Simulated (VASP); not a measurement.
Runs of VASP 6.6.1 on LiNbO3. The structure is that of space group R-3 (No. 148), or close to it. The cells are those of the table. 

```tsv
cell	gap on the mesh (eV)	largest force (eV/Å)
a = 5.712 Å, angles 55.9°, 10 atoms	3.46	1.79
a = 5.625 Å, angles 59.2°, 10 atoms	(a)	2.06
a = 5.869 Å, angles 54.3°, 10 atoms	3.36	2.34
a = 5.474 Å, angles 61.0°, 10 atoms	2.55	1.54
```

Alike in all rows: task single point; level LDA; potentials or basis VASP PAW LDA potentials, release 64 (Li_sv, Nb_sv, O); no spin polarisation; k mesh 6 × 6 × 6; cutoff (eV) 520; smearing gaussian 0.05 eV.

Problem. Estimate the missing entries.

Solution. (a) 2.92.

Caveats: forces of over 1 eV/Å act on the atoms, so gaps and moduli don't describe the material at rest.

A k mesh can miss the band edges, and the runs leave out spin-orbit coupling on Nb.

Cost: 4 timed runs behind this (LDA single point; inputs of 10 atoms) took 2.8 to 4.2 min of wall time each, on one MPI rank of Intel Xeon 6975P-C (Granite Rapids). Launch command: `mpirun -np 1 vasp_std > vasp.out`. The hosts were shared with other jobs.
